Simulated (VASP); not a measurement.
Wanted: the native input for a VASP 6.6.1 run.

```
Task                   : single point
Functional             : PBEsol
Dispersion             : D4
Potentials or basis    : VASP PAW PBE potentials, release 64 (Se, W_sv)
Cutoff                 : 400 eV
k mesh                 : 12 × 12 × 1
Occupations            : gaussian, width 0.04 eV
Spin                   : no spin polarisation
Dipole correction      : yes
Further INCAR settings : ALGO = Normal; EDIFF = 1e-06; NBANDS = 20; NELMDL = -8
```

The structure of WSe2 (v_r2.a) lies in POSCAR:

```
WSe2
1.0
    3.3030855975      0.0000000000      0.0000000000
   -1.6515427988      2.8605560383      0.0000000000
    0.0000000000      0.0000000000     21.5600000000
Se W
2 1
Direct
    0.6666666667      0.3333333333      0.3426220988
    0.6666666667      0.3333333333      0.4963755098
    0.3333333333      0.6666666667      0.4194943892
```

The input as run:

INCAR

```
PREC = Accurate
ENCUT = 400
EDIFF = 1E-6
ISMEAR = 0
SIGMA = 0.04
LREAL = F
LASPH = T
NELM = 120
ALGO = Normal
ISIF = 2
LWAVE = F
LCHARG = F
LDIPOL = T
IDIPOL = 3
DIPOL = 0.5 0.5 0.419
GGA = PS
IVDW = 13
NBANDS = 20
GGA_COMPAT = F
NELMDL = -8
```

KPOINTS

```
Automatic mesh
0
Gamma
  12 12 1
```

Potentials or basis: VASP PAW PBE potentials, release 64 (Se, W_sv).

Launch:

```console
$ cat potpaw_PBE.64/Se/POTCAR potpaw_PBE.64/W_sv/POTCAR > POTCAR
$ mpirun -np 1 vasp_std > vasp.out
```

It gave:

| Item | Value |
| --- | --- |
| Largest force | 0.066 eV/Å |
| Band gap on the k mesh | 1.55 eV, direct |
| Dispersion energy per atom | -0.189 eV |

Caveat: the PAW data sets were made with another functional, which shifts forces and pressure a little; spin-orbit coupling is left out, which moves the levels of the heavy elements.

It took 2.1 min on 1 thread of Intel Xeon 8259CL, with other jobs on the host, peak memory 0.28 GiB.
